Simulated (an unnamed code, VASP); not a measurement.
**TiB2: VASP beside the unnamed code**

```xyz
3
Lattice="2.9939 0.0000 0.0000 -1.4970 2.5928 0.0000 0.0000 0.0000 3.1595" Properties=species:S:1:pos:R:3 pbc="T T T"
Ti    0.0000    0.0000    0.0000
B     0.0000    1.7285    1.5797
B     1.4970    0.8643    1.5797
```

Alike in both runs: functional LDA; k mesh 24 × 24 × 18; occupations gaussian, width 0.1 eV; no spin polarisation.

The unnamed code relaxed the structure, and its values are those at the end. VASP's run is a single point on that final structure, the one shown.

|  | VASP | unnamed code |
| --- | --- | --- |
| version | VASP 6.6.1 | unnamed code |
| potentials or method | VASP PAW LDA potentials, release 64 (Ti_sv, B) | scalar-relativistic, plane waves, PAW |
| plane-wave cutoff (eV) | 520 | 420 |
| valence electrons in the cell | 18 | 18 |

VASP gave:

```
gap on the k mesh at the Fermi level (eV) : none
pressure (GPa)                            : 0.6
```

Task: Estimate the unnamed code's values.

Result: gap on the k mesh at the Fermi level (eV): none; pressure (GPa): 0.0.

The unnamed code warns that its potentials were made for another functional, while VASP's fit it. LDA's correlation is that of Perdew and Zunger in VASP and of Perdew and Wang (1992) in the unnamed code. A gap of «none» marks a metal or a gap that the smearing closes.

How long it took:

- unnamed code: 14 s of wall time on 4 threads of an Intel Xeon Platinum 8259CL (Skylake/Cascade Lake), started by `dft run input.yaml --threads 4 --pin off --max-ram 10240MiB --backend cpu --events-out ev --progress --plain --runs-dir out`.

Each time is that of a single run on a host shared with other jobs, which can slow it. The unnamed code's time covers its whole relaxation, of 4 steps. The unnamed code was a development build. These times show the scale of the cost.
